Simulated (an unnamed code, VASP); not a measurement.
## One calculation of SiGe, two programs

The input INCAR:

```
SYSTEM = SiGe
PREC     = Accurate       ! precision mode
ENCUT    = 410            ! plane-wave cutoff, eV
EDIFF    = 1E-6           ! SCF threshold, eV
ISMEAR   = 0              ! smearing method
SIGMA    = 0.1            ! smearing width, eV
LREAL    = .False.        ! projectors in reciprocal space
LASPH    = .True.         ! aspherical terms in the spheres
NELM     = 120            ! most SCF steps
ALGO     = Normal         ! electronic algorithm
ISIF     = 2              ! what is computed and relaxed
LWAVE    = .False.        ! write WAVECAR
LCHARG   = .False.        ! write CHGCAR
LDIPOL   = .True.       
IDIPOL   = 3            
DIPOL    = 0.5 0.5 0.500
NBANDS   = 16             ! bands
GGA_COMPAT= .False.      
NELMDL   = -8
```

The input KPOINTS:

```
Automatic mesh
0
Gamma
  12 12 1
  0 0 0
```

File POSCAR:

```
SiGe
1.0
    3.9310000000      0.0000000000      0.0000000000
   -1.9655000000      3.4043458623      0.0000000000
    0.0000000000      0.0000000000     28.0000000000
Si Ge
1 1
Direct
    0.3333333333      0.6666666667      0.5076607143
    0.6666666667      0.3333333333      0.4923392857
```

Input for the unnamed code:

```yaml
crystal:
  lattice:
    - [3.931, 0.0, 0.0]
    - [-1.9655, 3.4043458623, 0.0]
    - [0.0, 0.0, 28.0]
  atoms:
    - { symbol: Si, position: [0.3333333333, 0.6666666667, 0.5076607143] }
    - { symbol: Ge, position: [0.6666666667, 0.3333333333, 0.4923392857] }
  periodic: [true, true, false]
basis:
  ecutwfc: 420
kpoints:
  mp_grid: { grid: [12, 12, 1] }
hamiltonian:
  xc: lda
  pseudopotentials: { kind: paw, paw: { folder: soft_1 } }
scf:
  occupations: { method: gaussian, width: 0.1 }
output:
  forces: true
  stress: true
  eigenvalues: true
```

Alike in both runs: task single point; functional LDA; k mesh 12 × 12 × 1; occupations gaussian, width 0.1 eV; no spin polarisation.

|  | VASP | unnamed code |
| --- | --- | --- |
| version | VASP 6.6.1 | unnamed code |
| potentials or method | VASP PAW LDA potentials, release 64 (Si, Ge_d) | scalar-relativistic, plane waves, PAW |
| plane-wave cutoff (eV) | 410 | 420 |
| valence electrons in the cell | 18 | 18 |

```csv
,VASP,unnamed code,unnamed code less VASP
gap on the k mesh at the Fermi level (eV),0.03,0.04,+0.002
least direct gap on the mesh (eV),0.03,0.04,+0.002
rms of the force components (eV/Å),0.089,0.090,+0.0012
```

The unnamed code warns that its potentials were made for another functional, while VASP's fit it. LDA's correlation is that of Perdew and Zunger in VASP and of Perdew and Wang (1992) in the unnamed code. Atom by atom the forces differ by 0.001 eV/Å (rms over components).

How long it took:

- unnamed code: 11 s of wall time on 1 thread of an Arm Neoverse V2, started by `dft run input.yaml --threads 1 --pin off --max-ram 3072MiB --backend cpu --events-out ev --progress --plain --runs-dir out`.

Each run was timed once on a shared host, so it is rough. A run may also have computed things that aren't shown. The unnamed code was a development build. These times show the scale of the cost.
